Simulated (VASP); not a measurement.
A run of VASP 6.6.1:

Contents of INCAR:

```
SYSTEM = Tl2SnCl6
  PREC = Accurate
  ENCUT = 520
  EDIFF = 1E-8
  ISMEAR = -1
  SIGMA = 0.02
  LREAL = .False.
  LASPH = .True.
  NELM = 100
  ALGO = Fast
  ISIF = 2
  LWAVE = .False.
  LCHARG = .False.
  GGA = PE
  LEFG = .True.
  NBANDS = 51
```

KPOINTS

```
Automatic mesh
0
Gamma
  5 5 5
  0 0 0
```

File POSCAR:

```
Tl2SnCl6
1.0
    0.0000000000      5.0088955271      5.0088955271
    5.0088955271      0.0000000000      5.0088955271
    5.0088955271      5.0088955271      0.0000000000
Tl Sn Cl
2 1 6
Direct
    0.7500000000      0.7500000000      0.7500000000
    0.2500000000      0.2500000000      0.2500000000
    0.0000000000      0.0000000000      0.0000000000
    0.7560866500      0.7560866500      0.2439133500
    0.7560866500      0.2439133500      0.7560866500
    0.2439133500      0.7560866500      0.2439133500
    0.2439133500      0.2439133500      0.7560866500
    0.2439133500      0.7560866500      0.7560866500
    0.7560866500      0.2439133500      0.2439133500
```

Potentials or basis: VASP PAW PBE potentials, release 64 (Tl_d, Sn_d, Cl).

The run is started by

```sh
$ cat potpaw_PBE.64/Tl_d/POTCAR potpaw_PBE.64/Sn_d/POTCAR potpaw_PBE.64/Cl/POTCAR > POTCAR
$ mpirun -np 1 vasp_std > vasp.out
```

Hardware: 1 thread of Intel(R) Xeon(R) Platinum 8375C CPU @ 2.90GHz (Ice Lake), with other jobs on the host.

Q: Estimate the wall time of this run.

A: It took 9.4 min on 1 thread of Intel(R) Xeon(R) Platinum 8375C CPU @ 2.90GHz (Ice Lake), on a shared host, peak memory 0.44 GiB. Counts: scf iterations 21, k points 10.
